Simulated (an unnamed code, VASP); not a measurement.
Pt: VASP beside the unnamed code

The input INCAR:

```
ALGO     = Fast           # electronic algorithm
EDIFF    = 1E-6           # SCF threshold, eV
ENCUT    = 520            # plane-wave cutoff, eV
GGA      = PS             # functional
ISIF     = 2              # what is computed and relaxed
ISMEAR   = 0              # smearing method
LASPH    = True           # aspherical terms in the spheres
LCHARG   = False          # write CHGCAR
LREAL    = False          # projectors in reciprocal space
LWAVE    = False          # write WAVECAR
NBANDS   = 11             # bands
NELM     = 80             # most SCF steps
PREC     = Accurate       # precision mode
SIGMA    = 0.15           # smearing width, eV
```

File KPOINTS:

```
k-points
0
Gamma
  30 30 30
```

POSCAR

```
Pt
1.0
   -1.3631966330      1.3631966330      2.0447949495
    1.3631966330     -1.3631966330      2.0447949495
    1.3631966330      1.3631966330     -2.0447949495
Pt
1
Direct
    0.0000000000      0.0000000000      0.0000000000
```

Input for the unnamed code:

```yaml
crystal:
  lattice:
    - [-1.363196633, 1.363196633, 2.0447949495]
    - [1.363196633, -1.363196633, 2.0447949495]
    - [1.363196633, 1.363196633, -2.0447949495]
  atoms:
    - { symbol: Pt, position: [0.0, 0.0, 0.0] }
basis:
  ecutwfc: 420
kpoints:
  mp_grid: { grid: [30, 30, 30] }
hamiltonian:
  xc: pbesol
scf:
  occupations: { method: gaussian, width: 0.15 }
output:
  forces: true
  stress: true
  eigenvalues: true
```

Alike in both runs: task single point; functional PBEsol; k mesh 30 × 30 × 30; occupations gaussian, width 0.15 eV; no spin polarisation.

|  | VASP | unnamed code |
| --- | --- | --- |
| version | VASP 6.6.1 | unnamed code |
| potentials or method | VASP PAW PBE potentials, release 64 (Pt) | scalar-relativistic, plane waves, PAW |
| plane-wave cutoff (eV) | 520 | 420 |
| valence electrons in the cell | 10 | 18 |

VASP gave:

```
gap on the k mesh at the Fermi level (eV)                     : none
pressure (GPa)                                                : -2.9
traceless stress, the component that is largest in VASP (GPa) : -4.75
```

Question: Which values does the unnamed code return?

Answer: gap on the k mesh at the Fermi level (eV): none; pressure (GPa): -2.5; traceless stress, the component that is largest in VASP (GPa): -4.78.

VASP's potentials were made for PBE, not for PBEsol. A gap of «none» marks a metal or a gap that the smearing closes. The functional is the same, so the differences come from potentials, cutoffs and numerics. VASP's potentials hold 10 valence electrons a cell and the unnamed code's 18, so a difference there can come from the potentials and not from the codes.

Spin-orbit coupling is off throughout.

Time and hardware:

- unnamed code: 23 s of wall time on 1 thread of an Arm Neoverse V1, started by `dft run input.yaml --threads 1 --pin off --max-ram 2560MiB --backend cpu --events-out ev --progress --plain --runs-dir out`.

Each time is that of a single run on a shared host, so it is rough. A time includes anything else that the run computed. The unnamed code was a development build.
